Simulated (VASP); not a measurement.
# Nb (I4_1/amd) in VASP: relaxation of cell and atoms with PBE

Aim: the relaxation of cell and atoms of Nb with PBE.

Everything below comes from runs of VASP 6.6.1. Logs are shortened: lines on timing, memory, paths and dates and some standing lists are left out, and cuts for length are marked.

## Step 1: The cell of the first run

The structure is tetragonal, space group I4_1/amd (No. 141). The conventional cell has a = 5.171 Å, b = 5.171 Å, c = 2.823 Å, α = 90.00°, β = 90.00°, γ = 90.00°. Nb (site symmetry -4m2) has 10 Nb at 2.68 to 3.34 Å within 3.5 Å.

## Step 2: Relaxation of cell and atoms, PBE

Input file INCAR:

```
SYSTEM = Nb
PREC = Accurate ; ENCUT = 500
EDIFF = 1E-7 ; ISMEAR = -1
SIGMA = 0.1 ; LREAL = .False.
LASPH = .True. ; NELM = 120
ALGO = Normal ; ISIF = 3
LWAVE = .False. ; LCHARG = .False.
GGA = PE ; IBRION = 2
NSW = 80 ; EDIFFG = -0.01
ISYM = 0 ; GGA_COMPAT = .False.
NELMIN = 4
```

Input file KPOINTS:

```
Automatic mesh
0
Gamma
  13 13 9
  0 0 0
```

Input file POSCAR:

```
Nb
1.0
   -2.5855055049      2.5855055049      1.4116860057
    2.5855055049     -2.5855055049      1.4116860057
    2.5855055049      2.5855055049     -1.4116860057
Nb
2
Direct
    0.0000000000      0.0000000000      0.0000000000
    0.7500000000      0.2500000000      0.5000000000
```

Potentials or basis: VASP PAW PBE potentials, release 64 (Nb_sv).

Started as:

```sh
$ cat potpaw_PBE.64/Nb_sv/POTCAR > POTCAR
$ mpirun -np 1 vasp_std > vasp.out
```

OUTCAR:

```text
SYSTEM = Nb
   PREC = Accurate
   ENCUT = 500
   EDIFF = 1E-7
   ISMEAR = -1
   LREAL = .False.
   LASPH = .True.
   NELM = 120
   ISIF = 3
   GGA = PE
   IBRION = 2
   NSW = 80
   EDIFFG = -0.01
   ISYM = 0
   NELMIN = 4

 ion  position               nearest neighbor table
   1  0.000  0.000  0.000-   2 2.68   2 2.68   2 2.68   2 2.68
   2  0.750  0.250  0.500-   1 2.68   1 2.68   1 2.68   1 2.68

IMPORTANT INFORMATION: All symmetrisations will be switched off!
NOSYMM: (Re-)initialisation of all symmetry stuff for point group C_1.

----------------------------------------------------------------------------------------

                                     Primitive cell

  volume of cell :      37.7476

  direct lattice vectors                    reciprocal lattice vectors
    -2.585505505  2.585505505  1.411686006     0.000000000  0.193385780  0.354186411
     2.585505505 -2.585505505  1.411686006     0.193385780  0.000000000  0.354186411
     2.585505505  2.585505505 -1.411686006     0.193385780  0.193385780  0.000000000

  length of vectors
     3.919506960  3.919506960  3.919506960     0.403541911  0.403541911  0.273488794

  position of ions in fractional coordinates (direct lattice)
     0.000000000  0.000000000  0.000000000
     0.750000000  0.250000000  0.500000000

  ion indices of the primitive-cell ions
   primitive index   ion index
                 1           1
                 2           2

----------------------------------------------------------------------------------------

 KPOINTS: Automatic mesh

Automatic generation of k-mesh.
 Grid dimensions read from file:
 generate k-points for:   13   13    9

 Generating k-lattice:

  Cartesian coordinates                     Fractional coordinates (reciprocal lattice)
     0.000000000  0.014875829  0.027245109     0.076923077  0.000000000 -0.000000000
     0.014875829  0.000000000  0.027245109     0.000000000  0.076923077 -0.000000000
     0.021487309  0.021487309  0.000000000     0.000000000  0.000000000  0.111111111

  Length of vectors
     0.031041685  0.031041685  0.030387644

  Shift w.r.t. Gamma in fractional coordinates (k-lattice)
     0.000000000  0.000000000  0.000000000

 -----------------------------------------------------------------------------
|                                                                             |
[... 73 lines left out ...]
   NSW    =     80    number of steps for IOM
   IBRION =      2    ionic relax: 0-MD 1-quasi-New 2-CG
   NFREE  =      1    steps in history (QN), initial steepest desc. (CG)
   ISIF   =      3    stress and relaxation
   ISYM   =      0    0-nonsym 1-usesym 2-fastsym
   POTIM  = 0.5000    time-step for ionic-motion
   TEBEG  =    0.0;   TEEND  =   0.0 temperature during run
   PSTRESS=    0.0 pullay stress
   NELECT =      26.0000    total number of electrons
   NUPDOWN=      -1.0000    fix difference up-down
   EMIN   =  10.00;   EMAX   =-10.00  energy-range for DOS
   EFERMI =   0.00;   METHOD = LEGACY
   ISMEAR =    -1;   SIGMA  =   0.10  broadening in eV -4-tet -1-fermi 0-gaus
   EFERMI_NEDOS =   21; number of points for ismear=-14 and -15
   IALGO  =     38    algorithm
   IMIX   =      4    mixing-type and parameters
     AMIX     =   0.40;   BMIX     =  1.00
     AMIX_MAG =   1.60;   BMIX_MAG =  1.00
  volume/ion in A,a.u.               =      18.87       127.37
  Fermi-wavevector in a.u.,A,eV,Ry     =   1.445782  2.732133 28.440078  2.090287
  Thomas-Fermi vector in A             =   2.563925
   LORBIT       =      0    0 simple, 1 ext, 2 COOP (PROOUT), +10 PAW based schemes
   GGA     = PE    functional components
   LHFCALC =     F    Hartree Fock is set to
   AEXX    =    0.0000 exact exchange contribution
   IVDW    =     0    specifies the selected vdW correction
   LEPSILON=     F    determine dielectric tensor
   LRPA    =     F    only Hartree local field effects (RPA)
 conjugate gradient relaxation of ions
 non-spin polarized calculation
  energy-cutoff  :      500.00
  volume of cell :       37.75
 maximum number of plane-waves:       975
 NGX is ok and might be reduce to    30

--------------------------------------- Ionic step        1  -------------------------------------------

 number of electron      25.9999998 magnetization

 Free energy of the ion-electron system (eV)
  ---------------------------------------------------
  ext. energy  EPLUGINS =         0.00000000
  ---------------------------------------------------
  free energy    TOTEN  =       -19.26123976 eV

  energy without entropy =      -19.19022315  energy(sigma->0) =      -19.22573145

------------------------ aborting loop because EDIFF is reached ----------------------------------------

  FORCE on cell =-STRESS in cart. coord.  units (eV):
  Direction    XX          YY          ZZ          XY          YZ          ZX
  --------------------------------------------------------------------------------------
  -------------------------------------------------------------------------------------
  Total        0.5175908      0.5175923      0.5737073      0.0084101     -0.0024016     -0.0024005
  in kB       21.9688897     21.9689542     24.3507277      0.3569647     -0.1019366     -0.1018898
  external PRESSURE =      22.7628572 kB  Pullay stress =       0.0000000 kB
[... 59 lines left out ...]
--------------------------------------- Ionic step        3  -------------------------------------------

 number of electron      25.9999999 magnetization

 Free energy of the ion-electron system (eV)
  ---------------------------------------------------
  ext. energy  EPLUGINS =         0.00000000
  ---------------------------------------------------
  free energy    TOTEN  =       -19.26530311 eV

  energy without entropy =      -19.19343795  energy(sigma->0) =      -19.22937053

 E-fermi :  10.6794     XC(G=0): -12.1071

 val. band max:       10.6784636832   @ k =  -0.4615   0.3077   0.4444
 cond. band min:      10.6825992724   @ k =   0.3846   0.2308   0.4444
 fundamental gap:      0.0041355892
 Fermi energy:        10.6793676839

 k-point     1 :       0.0000    0.0000    0.0000
  band No.  band energies     occupation
      1     -44.1479      2.00000
      2     -43.7192      2.00000
      3     -20.6775      2.00000
      4     -20.6772      2.00000
      5     -19.4856      2.00000
      6     -19.4679      2.00000
[... 457 lines left out ...]
      4     -20.4970      2.00000
      5     -20.3049      2.00000
      6     -20.2199      2.00000
[... 9 lines left out ...]
     16      13.6326      0.00000
     17      14.5479      0.00000

 [... further k-points ...]
[... 5 lines left out ...]
  --------------------------------------------------------------------------------------
  -------------------------------------------------------------------------------------
  Total       -0.0019057     -0.0019072     -0.0083969      0.0100635     -0.0012888     -0.0012918
  in kB       -0.0796611     -0.0797220     -0.3510001      0.4206650     -0.0538720     -0.0539964
  external PRESSURE =      -0.1701278 kB  Pullay stress =       0.0000000 kB
[... 17 lines left out ...]
  FREE ENERGIE OF THE ION-ELECTRON SYSTEM (eV)
  ---------------------------------------------------
  free  energy   TOTEN  =       -19.2653031076 eV

  energy  without entropy=      -19.1934379520  energy(sigma->0) =      -19.22937053

 reached required accuracy - stopping structural energy minimisation
```

OSZICAR:

```text
N       E                     dE             d eps       ncg     rms          rms(c)
DAV:   1     0.299738801159E+03    0.29974E+03   -0.14830E+04 25874   0.155E+03
DAV:   2    -0.540677427505E+00   -0.30028E+03   -0.29676E+03 31555   0.602E+02
DAV:   3    -0.191737608840E+02   -0.18633E+02   -0.18129E+02 50339   0.112E+02
DAV:   4    -0.198436858225E+02   -0.66992E+00   -0.65986E+00 34058   0.193E+01
[... 32 lines left out ...]
DAV:   7    -0.192653063165E+02   -0.58211E-05   -0.75551E-05 40284   0.666E-02    0.868E-03
DAV:   8    -0.192653045516E+02    0.17649E-05   -0.48806E-06 35563   0.275E-02    0.699E-03
DAV:   9    -0.192653034598E+02    0.10918E-05   -0.13722E-06 40196   0.129E-02    0.256E-03
DAV:  10    -0.192653031654E+02    0.29433E-06   -0.95560E-08 20384   0.401E-03    0.210E-04
DAV:  11    -0.192653031076E+02    0.57871E-07   -0.27930E-08 17368   0.258E-03
   3 F= -.19265303E+02 E0= -.19229371E+02  d E =-.406335E-02
```

CONTCAR:

```text
Nb
   1.00000000000000
    -2.5980720918733469    2.5980075849428350    1.4193970007841237
     2.5980075621922940   -2.5980721444252963    1.4193970562089848
     2.5984861512445048    2.5984862032845686   -1.4195152427351900
  Nb
     2
Direct
     0.0000071637942101    0.9999928418335188    0.0000000211795341
     0.7499928362057899    0.2500071581664812    0.4999999788204659

  0.00000000E+00  0.00000000E+00  0.00000000E+00
  0.00000000E+00  0.00000000E+00  0.00000000E+00
```

Wall time 25 min (1 thread of Intel Xeon Platinum 8375C at 2.90GHz (Ice Lake), shared host); peak memory 0.49 GiB.

What came out:

* Free energy: -19.2653 eV
* Relaxed volume: 19.16 Å³/atom
* Relaxed cell: a = 3.939 Å, b = 3.939 Å, c = 3.939 Å, α = 97.46°, β = 97.46°, γ = 137.76°
* Space group after relaxing (to 0.1 Å): I4_1/amd (No. 141)
* Energy gained by relaxing: 2.0 meV/atom
* Ionic steps: 3
* Pressure after relaxing: 0.0 GPa
* Band gap on the k mesh: zero (bands 13 and 14 overlap by 0.95 eV)

The path:
| step | energy change (eV) | largest force (eV/Å) | pressure (GPa) | volume (Å³) |
| --- | --- | --- | --- | --- |
| 1 | 0.0000 | 0.0027 | 2.28 | 37.75 |
| 2 | 0.0053 | 0.0017 | -3.26 | 39.23 |
| 3 | -0.0041 | 0.0008 | -0.02 | 38.33 |

Final structure:
```
Nb
1.0
    -2.59807    2.59801    1.41940
     2.59801   -2.59807    1.41940
     2.59849    2.59849   -1.41952
Nb
2
Direct
  0.00001 0.99999 0.00000
  0.74999 0.25001 0.50000
```
